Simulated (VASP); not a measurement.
# HgTe (F-43m) in VASP: a series of runs

HgTe is run at these levels: PBEsol; tasks: single point, relaxation of cell and atoms.

Program: VASP 6.6.1. These are calculated values, not measurements. Logs are shortened: lines on timing, memory, paths and dates and some standing lists are left out, and cuts for length are marked.

## 1. The cell of the first run

It takes space group F-43m (No. 216, cubic). Conventional cell: a = 6.510 Å, b = 6.510 Å, c = 6.510 Å, α = 90.00°, β = 90.00°, γ = 90.00°. Hg (site symmetry -43m) has 4 Te at 2.82 Å within 3.7 Å. Te (site symmetry -43m) has 4 Hg at 2.82 Å within 3.7 Å.

## 2. Single point, PBEsol

The input, INCAR:

```
ALGO = Normal ; EDIFF = 1E-6
ENCUT = 500 ; GGA = PS
GGA_COMPAT = F ; ISIF = 2
ISMEAR = 0 ; LASPH = T
LCHARG = F ; LREAL = F
LWAVE = F ; NBANDS = 16
NELM = 120 ; PREC = Accurate
SIGMA = 0.1
```

The input, KPOINTS:

```
k-points
0
Gamma
  12 12 12
```

The input, POSCAR:

```
HgTe
1.0
    0.0000000000      3.2547728861      3.2547728861
    3.2547728861      0.0000000000      3.2547728861
    3.2547728861      3.2547728861      0.0000000000
Hg Te
1 1
Direct
    0.0000000000      0.0000000000      0.0000000000
    0.2500000000      0.2500000000      0.2500000000
```

Potentials or basis: VASP PAW PBE potentials, release 64 (Hg, Te).

Started as:

```
$ cat potpaw_PBE.64/Hg/POTCAR potpaw_PBE.64/Te/POTCAR > POTCAR
$ mpirun -np 1 vasp_std > vasp.out
```

OUTCAR:

```text
EDIFF = 1E-6
   ENCUT = 500
   GGA = PS
   ISIF = 2
   ISMEAR = 0
   LASPH = T
   LREAL = F
   NELM = 120
   PREC = Accurate

 ion  position               nearest neighbor table
   1  0.000  0.000  0.000-   2 2.82   2 2.82   2 2.82   2 2.82
   2  0.250  0.250  0.250-   1 2.82   1 2.82   1 2.82   1 2.82

  LATTYP: Found a face centered cubic cell.
 ALAT       =     6.5095457722

  Lattice vectors:

 A1 = (   0.0000000000,   3.2547728861,   3.2547728861)
 A2 = (   3.2547728861,   0.0000000000,   3.2547728861)
 A3 = (   3.2547728861,   3.2547728861,   0.0000000000)

Analysis of symmetry for initial positions (statically):
=====================================================================
 Subroutine PRICEL returns:
 Original cell was already a primitive cell.

 Routine SETGRP: Setting up the symmetry group for a
 face centered cubic supercell.

 Subroutine GETGRP returns: Found 24 space group operations
 (whereof 24 operations were pure point group operations)
 out of a pool of 48 trial point group operations.

The static configuration has the point symmetry T_d .

Analysis of symmetry for dynamics (positions and initial velocities):
=====================================================================
 Subroutine PRICEL returns:
 Original cell was already a primitive cell.

 Routine SETGRP: Setting up the symmetry group for a
 face centered cubic supercell.

 Subroutine GETGRP returns: Found 24 space group operations
 (whereof 24 operations were pure point group operations)
 out of a pool of 48 trial point group operations.

The dynamic configuration has the point symmetry T_d .

 Subroutine INISYM returns: Found 24 space group operations
 (whereof 24 operations are pure point group operations),
 and found     1 'primitive' translations

----------------------------------------------------------------------------------------

                                     Primitive cell

  volume of cell :      68.9592

  direct lattice vectors                    reciprocal lattice vectors
     0.000000000  3.254772886  3.254772886    -0.153620550  0.153620550  0.153620550
     3.254772886  0.000000000  3.254772886     0.153620550 -0.153620550  0.153620550
     3.254772886  3.254772886  0.000000000     0.153620550  0.153620550 -0.153620550

  length of vectors
     4.602943958  4.602943958  4.602943958     0.266078597  0.266078597  0.266078597

  position of ions in fractional coordinates (direct lattice)
     0.000000000  0.000000000  0.000000000
     0.250000000  0.250000000  0.250000000

  ion indices of the primitive-cell ions
   primitive index   ion index
                 1           1
                 2           2

----------------------------------------------------------------------------------------

 KPOINTS: k-points

Automatic generation of k-mesh.
 Grid dimensions read from file:
 generate k-points for:   12   12   12

 Generating k-lattice:

  Cartesian coordinates                     Fractional coordinates (reciprocal lattice)
    -0.012801712  0.012801712  0.012801712     0.083333333  0.000000000  0.000000000
     0.012801712 -0.012801712  0.012801712     0.000000000  0.083333333  0.000000000
     0.012801712  0.012801712 -0.012801712     0.000000000  0.000000000  0.083333333

  Length of vectors
     0.022173216  0.022173216  0.022173216

  Shift w.r.t. Gamma in fractional coordinates (k-lattice)
     0.000000000  0.000000000  0.000000000

 Subroutine IBZKPT returns following result:
 ===========================================

 Found     72 irreducible k-points:

 Following reciprocal coordinates:
            Coordinates               Weight
  0.000000  0.000000  0.000000      1.000000
  0.083333  0.000000  0.000000      8.000000
  0.166667  0.000000  0.000000      8.000000
  0.250000  0.000000  0.000000      8.000000
  0.333333  0.000000  0.000000      8.000000
  0.416667  0.000000  0.000000      8.000000
[... 16 lines left out ...]
  0.500000  0.166667  0.000000     24.000000
 -0.416667  0.166667  0.000000     24.000000
 [... further k-points ...]
   k-points           NKPTS =     72   k-points in BZ     NKDIM =     72   number of bands    NBANDS=     16
   number of dos      NEDOS =    301   number of ions     NIONS =      2
   total plane-waves  NPLWV =  46656
   dimension x,y,z NGX =    36 NGY =   36 NGZ =   36
   dimension x,y,z NGXF=    72 NGYF=   72 NGZF=   72
   ions per type =               1   1
   NGX,Y,Z   is equivalent  to a cutoff of  13.00, 13.00, 13.00 a.u.
   NGXF,Y,Z  is equivalent  to a cutoff of  26.00, 26.00, 26.00 a.u.
 SYSTEM =  unknown system
   PREC   = accura    normal or accurate (medium, high low for compatibility)
   ISTART =      0    job   : 0-new  1-cont  2-samecut
   ICHARG =      2    charge: 1-file 2-atom 10-const
   ISPIN  =      1    spin polarized calculation?
   LNONCOLLINEAR =      F non collinear calculations
   LSORBIT =      F    spin-orbit coupling
   LASPH  =      T    aspherical Exc in radial PAW
   ENCUT  =  500.0 eV  36.75 Ry    6.06 a.u.   8.39  8.39  8.39*2*pi/ulx,y,z
   NELM   =    120;   NELMIN=  2; NELMDL= -5     # of ELM steps
   EDIFF  = 0.1E-05   stopping-criterion for ELM
   LREAL  =      F    real-space projection
   EDIFFG = 0.1E-04   stopping-criterion for IOM
   NSW    =      0    number of steps for IOM
   IBRION =     -1    ionic relax: 0-MD 1-quasi-New 2-CG
   NFREE  =      0    steps in history (QN), initial steepest desc. (CG)
   ISIF   =      2    stress and relaxation
   ISYM   =      2    0-nonsym 1-usesym 2-fastsym
   POTIM  = 0.5000    time-step for ionic-motion
   TEBEG  =    0.0;   TEEND  =   0.0 temperature during run
   PSTRESS=    0.0 pullay stress
   NELECT =      18.0000    total number of electrons
   NUPDOWN=      -1.0000    fix difference up-down
   EMIN   =  10.00;   EMAX   =-10.00  energy-range for DOS
   EFERMI =   0.00;   METHOD = LEGACY
   ISMEAR =     0;   SIGMA  =   0.10  broadening in eV -4-tet -1-fermi 0-gaus
   EFERMI_NEDOS =   21; number of points for ismear=-14 and -15
   IALGO  =     38    algorithm
   IMIX   =      4    mixing-type and parameters
     AMIX     =   0.40;   BMIX     =  1.00
     AMIX_MAG =   1.60;   BMIX_MAG =  1.00
  volume/ion in A,a.u.               =      34.48       232.68
  Fermi-wavevector in a.u.,A,eV,Ry     =   1.046249  1.977124 14.893435  1.094637
  Thomas-Fermi vector in A             =   2.181079
   LORBIT       =      0    0 simple, 1 ext, 2 COOP (PROOUT), +10 PAW based schemes
   GGA     = PS    functional components
   LHFCALC =     F    Hartree Fock is set to
   AEXX    =    0.0000 exact exchange contribution
   IVDW    =     0    specifies the selected vdW correction
   LEPSILON=     F    determine dielectric tensor
   LRPA    =     F    only Hartree local field effects (RPA)
 non-spin polarized calculation
 Gauss-broadening in eV      SIGMA  =   0.10
  energy-cutoff  :      500.00
  volume of cell :       68.96
 maximum number of plane-waves:      1807
 NGX is ok and might be reduce to    36

 number of electron      18.0000002 magnetization

 Free energy of the ion-electron system (eV)
  ---------------------------------------------------
  ext. energy  EPLUGINS =         0.00000000
  ---------------------------------------------------
  free energy    TOTEN  =        -4.37735238 eV

  energy without entropy =       -4.37719613  energy(sigma->0) =       -4.37727426

 E-fermi :   2.7951     XC(G=0):  -8.8416

 val. band max:        2.7312365824   @ k =   0.0000   0.0000   0.0000
 cond. band min:       3.1211856650   @ k =   0.0833   0.0000   0.0000
 fundamental gap:      0.3899490826
 Fermi energy:         2.7951300378

 k-point     1 :       0.0000    0.0000    0.0000
  band No.  band energies     occupation
      1      -9.1427      2.00000
      2      -4.4919      2.00000
      3      -4.4919      2.00000
      4      -4.4919      2.00000
      5      -3.9813      2.00000
      6      -3.9813      2.00000
[... 8 lines left out ...]
     15      12.2385      0.00000
     16      12.2385      0.00000

 k-point     2 :       0.0833    0.0000    0.0000
  band No.  band energies     occupation
      1      -9.1089      2.00000
      2      -4.4824      2.00000
      3      -4.4824      2.00000
      4      -4.4805      2.00000
      5      -3.9824      2.00000
      6      -3.9824      2.00000
[... 8 lines left out ...]
     15      11.6661      0.00000
     16      11.6661      0.00000

 k-point     3 :       0.1667    0.0000    0.0000
  band No.  band energies     occupation
      1      -9.0144      2.00000
      2      -4.4572      2.00000
      3      -4.4572      2.00000
      4      -4.4376      2.00000
      5      -3.9840      2.00000
      6      -3.9840      2.00000
[... 8 lines left out ...]
     15      11.2368      0.00000
     16      11.2368      0.00000

 k-point     4 :       0.2500    0.0000    0.0000
  band No.  band energies     occupation
      1      -8.8799      2.00000
      2      -4.4251      2.00000
      3      -4.4251      2.00000
      4      -4.3397      2.00000
      5      -3.9824      2.00000
      6      -3.9824      2.00000
[... 8 lines left out ...]
     15      11.1776      0.00000
     16      11.1776      0.00000
[... 324 lines left out ...]
 k-point    22 :       0.4167    0.1667    0.0000
  band No.  band energies     occupation
      1      -8.6221      2.00000
      2      -4.3736      2.00000
      3      -4.3290      2.00000
      4      -4.1252      2.00000
      5      -3.9516      2.00000
      6      -3.9144      2.00000
[... 8 lines left out ...]
     15      12.0383      0.00000
     16      12.8011      0.00000

 k-point    23 :       0.5000    0.1667    0.0000
  band No.  band energies     occupation
      1      -8.5453      2.00000
      2      -4.3574      2.00000
      3      -4.3216      2.00000
      4      -4.0322      2.00000
      5      -3.9565      2.00000
      6      -3.7242      2.00000
[... 8 lines left out ...]
     15      12.2513      0.00000
     16      12.8290      0.00000

 k-point    24 :      -0.4167    0.1667    0.0000
  band No.  band energies     occupation
      1      -8.5352      2.00000
      2      -4.3513      2.00000
      3      -4.3286      2.00000
      4      -3.9978      2.00000
      5      -3.9709      2.00000
      6      -3.6757      2.00000
[... 8 lines left out ...]
     15      12.0028      0.00000
     16      12.1873      0.00000

 [... further k-points ...]

------------------------ aborting loop because EDIFF is reached ----------------------------------------

  FORCE on cell =-STRESS in cart. coord.  units (eV):
  Direction    XX          YY          ZZ          XY          YZ          ZX
  --------------------------------------------------------------------------------------
  -------------------------------------------------------------------------------------
  Total        0.0469065      0.0469065      0.0469065     -0.0000000      0.0000000      0.0000000
  in kB        1.0898116      1.0898116      1.0898116     -0.0000000      0.0000000      0.0000000
  external PRESSURE =       1.0898116 kB  Pullay stress =       0.0000000 kB

 VOLUME and BASIS-vectors are now :
 -----------------------------------------------------------------------------
  energy-cutoff  :      500.00
  volume of cell :       68.96
      direct lattice vectors                 reciprocal lattice vectors
     0.000000000  3.254772886  3.254772886    -0.153620550  0.153620550  0.153620550
     3.254772886  0.000000000  3.254772886     0.153620550 -0.153620550  0.153620550
     3.254772886  3.254772886  0.000000000     0.153620550  0.153620550 -0.153620550

 POSITION                                       TOTAL-FORCE (eV/Angst)
 -----------------------------------------------------------------------------------
      0.00000      0.00000      0.00000         0.000000      0.000000      0.000000
      1.62739      1.62739      1.62739        -0.000000     -0.000000     -0.000000
 -----------------------------------------------------------------------------------
    total drift:                               -0.000000     -0.000000     -0.000000

  FREE ENERGIE OF THE ION-ELECTRON SYSTEM (eV)
  ---------------------------------------------------
  free  energy   TOTEN  =        -4.3773523805 eV

  energy  without entropy=       -4.3771961339  energy(sigma->0) =       -4.37727426
```

It took 2.1 min on 1 thread of Intel Xeon (Emerald Rapids), shared host; peak memory 0.25 GiB.

What came out:

```yaml
Free_energy: -4.3774 eV
Pressure: 0.1 GPa
Band_gap_on_the_k_mesh: zero (filled and empty bands touch)
```

Levels at points of the mesh, in eV from the Fermi level:
```tsv
k point	band 6	band 7	band 8	band 9	band 10	band 11	band 12	band 13
(0.00, 0.00, 0.00)	-6.78	-0.92	-0.06	-0.06	-0.06	4.15	4.15	4.15
(0.50, 0.00, 0.00)	-6.49	-5.46	-1.02	-1.02	0.57	4.94	4.94	6.67
(0.50, 0.50, 0.00)	-6.35	-5.42	-2.27	-2.27	1.79	2.37	7.96	8.67
```

Caveat: semilocal functionals underestimate gaps, and a narrow one can read as zero; the PAW data sets were made with another functional, which shifts forces and pressure a little; spin-orbit coupling is left out, which moves the levels of the heavy elements.

## 3. Relaxation of cell and atoms, PBEsol

This run uses another cell than the first one, of 36.81 Å³/atom.

The input, INCAR:

```
PREC = Accurate ; ENCUT = 500
EDIFF = 1E-7 ; ISMEAR = 0
SIGMA = 0.1 ; LREAL = False
LASPH = True ; NELM = 120
ALGO = Normal ; ISIF = 3
LWAVE = False ; LCHARG = False
GGA = PS ; IBRION = 2
NSW = 70 ; EDIFFG = -0.005
GGA_COMPAT = False ; NELMIN = 4
```

The input, KPOINTS:

```
regular mesh
0
Gamma
  12 12 12
```

The input, POSCAR:

```
HgTe
1.0
    0.0000000000      3.3264077971      3.3264077971
    3.3264077971      0.0000000000      3.3264077971
    3.3264077971      3.3264077971      0.0000000000
Hg Te
1 1
Direct
    0.0000000000      0.0000000000      0.0000000000
    0.2500000000      0.2500000000      0.2500000000
```

Potentials or basis: VASP PAW PBE potentials, release 64 (Hg, Te).

Started as:

```
$ cat potpaw_PBE.64/Hg/POTCAR potpaw_PBE.64/Te/POTCAR > POTCAR
$ mpirun -np 1 vasp_std > vasp.out
```

Run time: 2.4 min. Hardware: 1 thread of Intel Xeon (Emerald Rapids), shared host; peak memory 0.26 GiB.

Results (log left out):

```
Free energy                           : -4.3784 eV
Relaxed volume                        : 34.56 Å³/atom
Relaxed cell                          : a = 4.607 Å, b = 4.607 Å, c = 4.607 Å, α = 60.00°, β = 60.00°, γ = 60.00°
Space group after relaxing (to 0.1 Å) : F-43m (No. 216)
Energy gained by relaxing             : 16.8 meV/atom
Ionic steps                           : 3
Pressure after relaxing               : 0.0 GPa
Band gap on the k mesh                : zero (filled and empty bands touch)
```

Step by step:
| step | energy change (eV) | largest force (eV/Å) | pressure (GPa) | volume (Å³) |
| --- | --- | --- | --- | --- |
| 1 | 0.0000 | 0.0000 | -2.25 | 73.61 |
| 2 | -0.0321 | 0.0000 | 0.56 | 68.25 |
| 3 | -0.0336 | 0.0000 | 0.00 | 69.12 |

Final structure:
```
CELL_PARAMETERS angstrom
0.00000 3.25736 3.25736
3.25736 0.00000 3.25736
3.25736 3.25736 0.00000
ATOMIC_POSITIONS crystal
Hg 0.00000 0.00000 0.00000
Te 0.25000 0.25000 0.25000
```

Levels at points of the mesh, in eV from the Fermi level:
```tsv
k point	band 5	band 6	band 7	band 8	band 9	band 10	band 11	band 12	band 13
(0.00, 0.00, 0.00)	-6.77	-6.77	-0.92	-0.06	-0.06	-0.06	4.16	4.16	4.16
(0.50, 0.00, 0.00)	-6.75	-6.48	-5.45	-1.01	-1.01	0.57	4.94	4.94	6.67
(0.50, 0.50, 0.00)	-6.71	-6.34	-5.41	-2.26	-2.26	1.79	2.38	7.95	8.66
```

Caveat: semilocal functionals underestimate gaps, and a narrow one can read as zero; the PAW data sets were made with another functional, which shifts forces and pressure a little; spin-orbit coupling is left out, which moves the levels of the heavy elements.

The gap in the log of VASP goes by the Fermi energy; the results here count the filled bands.